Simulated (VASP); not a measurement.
# Al3Bi2O (Amm2) in VASP: further runs

The runs below take Al3Bi2O through single point, with PBE.

All numbers are computed with VASP 6.6.1; they aren't measurements. Logs are shortened: lines on timing, memory, paths and dates and some standing lists are left out, and cuts for length are marked.

## 1. The cell of the first run

The structure is orthorhombic, space group Amm2 (No. 38). Conventional cell: a = 10.277 Å, b = 3.245 Å, c = 8.591 Å, α = 90.00°, β = 90.00°, γ = 90.00°. Within 2.7 Å of Al (site symmetry m) lie 1 O at 2.02 Å and 1 Al at 2.59 Å. Within 2.6 Å of Al (site symmetry mm2) lie 2 O at 1.89 Å and 2 Al at 2.59 Å. Bi (site symmetry m) has 4 Al at 2.92 to 3.31 Å and 3 Bi at 3.25 to 3.74 Å and 2 O at 3.68 Å within 3.8 Å. O (site symmetry mm2) has 4 Al at 1.89 to 2.02 Å within 2.5 Å.

The cell was generated, and may not be a known phase.

## 2. Single point, PBE

INCAR

```
PREC = Accurate
ENCUT = 520
EDIFF = 1E-7
ISMEAR = 0
SIGMA = 0.1
LREAL = F
LASPH = T
NELM = 60
ALGO = Normal
ISIF = 2
LWAVE = F
LCHARG = T
GGA = PE
LELF = T
LVHAR = T
NBANDS = 32
```

KPOINTS

```
regular mesh
0
Gamma
  4 8 8
```

POSCAR

```
Al3Bi2O
1.0
   10.2770663817      0.0000000000      0.0000000000
    0.0000000000      1.6226783202      4.2957053439
    0.0000000000     -1.6226783202      4.2957053439
Al Bi O
3 2 1
Direct
    0.6533520682      0.8111660971      0.8111660971
    0.3466479318      0.8111660971      0.8111660971
    0.5000000000      0.0505473980      0.0505473980
    0.8179900647      0.1092206252      0.1092206252
    0.1820099353      0.1092206252      0.1092206252
    0.5000000000      0.6635549874      0.6635549874
```

Potentials or basis: VASP PAW PBE potentials, release 64 (Al, Bi_d, O).

On the command line:

```bash
cat potpaw_PBE.64/Al/POTCAR potpaw_PBE.64/Bi_d/POTCAR potpaw_PBE.64/O/POTCAR > POTCAR
mpirun -np 1 vasp_std > vasp.out
```

OUTCAR:

```text
PREC = Accurate
   ENCUT = 520
   EDIFF = 1E-7
   ISMEAR = 0
   LREAL = F
   LASPH = T
   NELM = 60
   ISIF = 2
   GGA = PE

 ion  position               nearest neighbor table
   1  0.653  0.811  0.811-   6 2.02   3 2.59   4 2.92   4 2.92   4 3.07   2 3.15   3 3.18   3 3.18

   2  0.347  0.811  0.811-   6 2.02   3 2.59   5 2.92   5 2.92   5 3.07   1 3.15   3 3.18   3 3.18

   3  0.500  0.051  0.051-   6 1.89   6 1.89   1 2.59   2 2.59   2 3.18   2 3.18   1 3.18   1 3.18
                             4 3.31   5 3.31
   4  0.818  0.109  0.109-   1 2.92   1 2.92   1 3.07   3 3.31   5 3.74
   5  0.182  0.109  0.109-   2 2.92   2 2.92   2 3.07   3 3.31   4 3.74
   6  0.500  0.664  0.664-   3 1.89   3 1.89   1 2.02   2 2.02

  LATTYP: Found a base centered orthorhombic cell.
 ALAT       =     3.2453566404
 B/A-ratio  =     2.6472932376
 C/A-ratio  =     3.1666986160

  Lattice vectors:

 A1 = (   0.0000000000,   1.6226783202,  -4.2957053439)
 A2 = (   0.0000000000,   1.6226783202,   4.2957053439)
 A3 = (  10.2770663817,   0.0000000000,   0.0000000000)

Analysis of symmetry for initial positions (statically):
=====================================================================
 Subroutine PRICEL returns:
 Original cell was already a primitive cell.

 Routine SETGRP: Setting up the symmetry group for a
 base centered orthorhombic supercell.

 Subroutine GETGRP returns: Found  4 space group operations
 (whereof  4 operations were pure point group operations)
 out of a pool of  8 trial point group operations.

The static configuration has the point symmetry C_2v.

Analysis of symmetry for dynamics (positions and initial velocities):
=====================================================================
 Subroutine PRICEL returns:
 Original cell was already a primitive cell.

 Routine SETGRP: Setting up the symmetry group for a
 base centered orthorhombic supercell.

 Subroutine GETGRP returns: Found  4 space group operations
 (whereof  4 operations were pure point group operations)
 out of a pool of  8 trial point group operations.

The dynamic configuration has the point symmetry C_2v.

 Subroutine INISYM returns: Found  4 space group operations
 (whereof  4 operations are pure point group operations),
 and found     1 'primitive' translations

----------------------------------------------------------------------------------------

                                     Primitive cell

  volume of cell :     143.2736

  direct lattice vectors                    reciprocal lattice vectors
    10.277066382  0.000000000  0.000000000     0.097304032  0.000000000  0.000000000
     0.000000000  1.622678320  4.295705344     0.000000000  0.308132545  0.116395320
     0.000000000 -1.622678320  4.295705344     0.000000000 -0.308132545  0.116395320

  length of vectors
    10.277066382  4.591967915  4.591967915     0.097304032  0.329383569  0.329383569

  position of ions in fractional coordinates (direct lattice)
     0.653352068  0.811166097  0.811166097
     0.346647932  0.811166097  0.811166097
     0.500000000  0.050547398  0.050547398
     0.817990065  0.109220625  0.109220625
     0.182009935  0.109220625  0.109220625
     0.500000000  0.663554987  0.663554987

  ion indices of the primitive-cell ions
   primitive index   ion index
                 1           1
                 2           2
                 3           3
                 4           4
                 5           5
                 6           6

----------------------------------------------------------------------------------------

 KPOINTS: regular mesh

Automatic generation of k-mesh.
 Grid dimensions read from file:
 generate k-points for:    4    8    8

 Generating k-lattice:

  Cartesian coordinates                     Fractional coordinates (reciprocal lattice)
     0.024326008  0.000000000  0.000000000     0.250000000  0.000000000  0.000000000
     0.000000000  0.038516568  0.014549415     0.000000000  0.125000000  0.000000000
     0.000000000 -0.038516568  0.014549415     0.000000000  0.000000000  0.125000000

  Length of vectors
     0.024326008  0.041172946  0.041172946

  Shift w.r.t. Gamma in fractional coordinates (k-lattice)
     0.000000000  0.000000000  0.000000000

 Subroutine IBZKPT returns following result:
 ===========================================

 Found     63 irreducible k-points:

 Following reciprocal coordinates:
            Coordinates               Weight
  0.000000  0.000000  0.000000      1.000000
  0.250000  0.000000  0.000000      2.000000
  0.500000  0.000000  0.000000      1.000000
  0.000000  0.125000  0.000000      4.000000
  0.250000  0.125000  0.000000      8.000000
  0.500000  0.125000  0.000000      4.000000
[... 16 lines left out ...]
  0.250000  0.375000  0.125000      8.000000
  0.500000  0.375000  0.125000      4.000000
 [... further k-points ...]
   k-points           NKPTS =     63   k-points in BZ     NKDIM =     63   number of bands    NBANDS=     32
   number of dos      NEDOS =    301   number of ions     NIONS =      6
   total plane-waves  NPLWV = 103680
   dimension x,y,z NGX =    80 NGY =   36 NGZ =   36
   dimension x,y,z NGXF=   160 NGYF=   72 NGZF=   72
   ions per type =               3   2   1
   NGX,Y,Z   is equivalent  to a cutoff of  12.94, 13.03, 13.03 a.u.
   NGXF,Y,Z  is equivalent  to a cutoff of  25.88, 26.07, 26.07 a.u.
 SYSTEM =  unknown system
   PREC   = accura    normal or accurate (medium, high low for compatibility)
   ISTART =      0    job   : 0-new  1-cont  2-samecut
   ICHARG =      2    charge: 1-file 2-atom 10-const
   ISPIN  =      1    spin polarized calculation?
   LNONCOLLINEAR =      F non collinear calculations
   LSORBIT =      F    spin-orbit coupling
   LASPH  =      T    aspherical Exc in radial PAW
   ENCUT  =  520.0 eV  38.22 Ry    6.18 a.u.  19.11  8.54  8.54*2*pi/ulx,y,z
   NELM   =     60;   NELMIN=  2; NELMDL= -5     # of ELM steps
   EDIFF  = 0.1E-06   stopping-criterion for ELM
   LREAL  =      F    real-space projection
   EDIFFG = 0.1E-05   stopping-criterion for IOM
   NSW    =      0    number of steps for IOM
   IBRION =     -1    ionic relax: 0-MD 1-quasi-New 2-CG
   NFREE  =      0    steps in history (QN), initial steepest desc. (CG)
   ISIF   =      2    stress and relaxation
   ISYM   =      2    0-nonsym 1-usesym 2-fastsym
   POTIM  = 0.5000    time-step for ionic-motion
   TEBEG  =    0.0;   TEEND  =   0.0 temperature during run
   PSTRESS=    0.0 pullay stress
   NELECT =      45.0000    total number of electrons
   NUPDOWN=      -1.0000    fix difference up-down
   EMIN   =  10.00;   EMAX   =-10.00  energy-range for DOS
   EFERMI =   0.00;   METHOD = LEGACY
   ISMEAR =     0;   SIGMA  =   0.10  broadening in eV -4-tet -1-fermi 0-gaus
   EFERMI_NEDOS =   21; number of points for ismear=-14 and -15
   IALGO  =     38    algorithm
   IMIX   =      4    mixing-type and parameters
     AMIX     =   0.40;   BMIX     =  1.00
     AMIX_MAG =   1.60;   BMIX_MAG =  1.00
  volume/ion in A,a.u.               =      23.88       161.14
  Fermi-wavevector in a.u.,A,eV,Ry     =   1.112817  2.102919 16.848925  1.238361
  Thomas-Fermi vector in A             =   2.249395
   LORBIT       =      0    0 simple, 1 ext, 2 COOP (PROOUT), +10 PAW based schemes
   GGA     = PE    functional components
   LHFCALC =     F    Hartree Fock is set to
   AEXX    =    0.0000 exact exchange contribution
   IVDW    =     0    specifies the selected vdW correction
   LEPSILON=     F    determine dielectric tensor
   LRPA    =     F    only Hartree local field effects (RPA)
 non-spin polarized calculation
 Gauss-broadening in eV      SIGMA  =   0.10
  energy-cutoff  :      520.00
  volume of cell :      143.27
 maximum number of plane-waves:      3894
 NGX is ok and might be reduce to    80

 number of electron      44.9999997 magnetization

 Free energy of the ion-electron system (eV)
  ---------------------------------------------------
  ext. energy  EPLUGINS =         0.00000000
  ---------------------------------------------------
  free energy    TOTEN  =       -27.10506550 eV

  energy without entropy =      -27.09691603  energy(sigma->0) =      -27.10099077

 E-fermi :   6.0209     XC(G=0):  -9.2300

 val. band max:        5.9879975558   @ k =   0.2500  -0.3750   0.3750
 cond. band min:       6.0294561646   @ k =   0.5000  -0.2500   0.2500
 fundamental gap:      0.0414586088
 Fermi energy:         6.0209401606

 k-point     1 :       0.0000    0.0000    0.0000
  band No.  band energies     occupation
      1     -16.9013      2.00000
      2     -16.8921      2.00000
      3     -16.7154      2.00000
      4     -16.7054      2.00000
      5     -16.7018      2.00000
      6     -16.6968      2.00000
[... 24 lines left out ...]
     31      11.4109      0.00000
     32      11.7278      0.00000

 k-point     2 :       0.2500    0.0000    0.0000
  band No.  band energies     occupation
      1     -16.9012      2.00000
      2     -16.8922      2.00000
      3     -16.7148      2.00000
      4     -16.7054      2.00000
      5     -16.7018      2.00000
      6     -16.6970      2.00000
[... 24 lines left out ...]
     31      11.2948      0.00000
     32      12.2251      0.00000

 k-point     3 :       0.5000    0.0000    0.0000
  band No.  band energies     occupation
      1     -16.9011      2.00000
      2     -16.8923      2.00000
      3     -16.7142      2.00000
      4     -16.7054      2.00000
      5     -16.7017      2.00000
      6     -16.6972      2.00000
[... 24 lines left out ...]
     31      11.3020      0.00000
     32      12.6684      0.00000

 k-point     4 :       0.0000    0.1250    0.0000
  band No.  band energies     occupation
      1     -16.8581      2.00000
      2     -16.8483      2.00000
      3     -16.7180      2.00000
      4     -16.7123      2.00000
      5     -16.7117      2.00000
      6     -16.7038      2.00000
[... 24 lines left out ...]
     31      11.3404      0.00000
     32      11.8283      0.00000

 k-point     5 :       0.2500    0.1250    0.0000
  band No.  band energies     occupation
      1     -16.8581      2.00000
      2     -16.8483      2.00000
      3     -16.7179      2.00000
      4     -16.7121      2.00000
      5     -16.7116      2.00000
      6     -16.7037      2.00000
[... 584 lines left out ...]
     31      11.5102      0.00000
     32      12.4535      0.00000

 k-point    22 :       0.0000    0.3750    0.1250
  band No.  band energies     occupation
      1     -16.7595      2.00000
      2     -16.7538      2.00000
      3     -16.7504      2.00000
      4     -16.7410      2.00000
      5     -16.7074      2.00000
      6     -16.7025      2.00000
[... 24 lines left out ...]
     31      11.3479      0.00000
     32      11.7142      0.00000

 k-point    23 :       0.2500    0.3750    0.1250
  band No.  band energies     occupation
      1     -16.7595      2.00000
      2     -16.7534      2.00000
      3     -16.7505      2.00000
      4     -16.7412      2.00000
      5     -16.7074      2.00000
      6     -16.7026      2.00000
[... 24 lines left out ...]
     31      11.2535      0.00000
     32      11.5764      0.00000

 k-point    24 :       0.5000    0.3750    0.1250
  band No.  band energies     occupation
      1     -16.7595      2.00000
      2     -16.7530      2.00000
      3     -16.7506      2.00000
      4     -16.7413      2.00000
      5     -16.7073      2.00000
      6     -16.7027      2.00000
[... 24 lines left out ...]
     31      11.4357      0.00000
     32      11.7473      0.00000

 [... further k-points ...]

------------------------ aborting loop because EDIFF is reached ----------------------------------------

  FORCE on cell =-STRESS in cart. coord.  units (eV):
  Direction    XX          YY          ZZ          XY          YZ          ZX
  --------------------------------------------------------------------------------------
  -------------------------------------------------------------------------------------
  Total       -0.0203488     -0.0733377     -0.0502149      0.0000000      0.0000000      0.0000000
  in kB       -0.2275534     -0.8201094     -0.5615349      0.0000000      0.0000000      0.0000000
  external PRESSURE =      -0.5363992 kB  Pullay stress =       0.0000000 kB

 VOLUME and BASIS-vectors are now :
 -----------------------------------------------------------------------------
  energy-cutoff  :      520.00
  volume of cell :      143.27
      direct lattice vectors                 reciprocal lattice vectors
    10.277066382  0.000000000  0.000000000     0.097304032  0.000000000  0.000000000
     0.000000000  1.622678320  4.295705344     0.000000000  0.308132545  0.116395320
     0.000000000 -1.622678320  4.295705344     0.000000000 -0.308132545  0.116395320

 POSITION                                       TOTAL-FORCE (eV/Angst)
 -----------------------------------------------------------------------------------
      6.71454      0.00000      6.96906        -0.006673      0.000000     -0.000515
      3.56252      0.00000      6.96906         0.006673      0.000000     -0.000515
      5.13853      0.00000      0.43427         0.000000      0.000000     -0.001896
      8.40654      0.00000      0.93836         0.008723      0.000000      0.000533
      1.87053      0.00000      0.93836        -0.008723      0.000000      0.000533
      5.13853      0.00000      5.70087         0.000000      0.000000      0.001860
 -----------------------------------------------------------------------------------
    total drift:                               -0.000000      0.000000      0.000435

  FREE ENERGIE OF THE ION-ELECTRON SYSTEM (eV)
  ---------------------------------------------------
  free  energy   TOTEN  =       -27.1050655046 eV

  energy  without entropy=      -27.0969160320  energy(sigma->0) =      -27.10099077
```

It took 3.6 min on 1 thread of Intel Xeon 6975P-C (Granite Rapids), shared host; peak memory 0.47 GiB.

What came out:

```yaml
Free_energy: -27.1051 eV
Pressure: -0.1 GPa
Largest_force: 0.009 eV/Å
Band_gap_on_the_k_mesh: zero (an odd number of electrons rules out a gap without spin polarisation)
```

Forces on the atoms (eV/Å):
```
Al  -0.007  0.000 -0.001
Al   0.007  0.000 -0.001
Al   0.000  0.000 -0.002
Bi   0.009  0.000  0.001
Bi  -0.009  0.000  0.001
O    0.000  0.000  0.002
```

Caveat: spin-orbit coupling is left out, which moves the levels of the heavy elements.

(Continued in part 2 of 2.)

The gap in the log of VASP goes by the Fermi energy; the results here count the filled bands.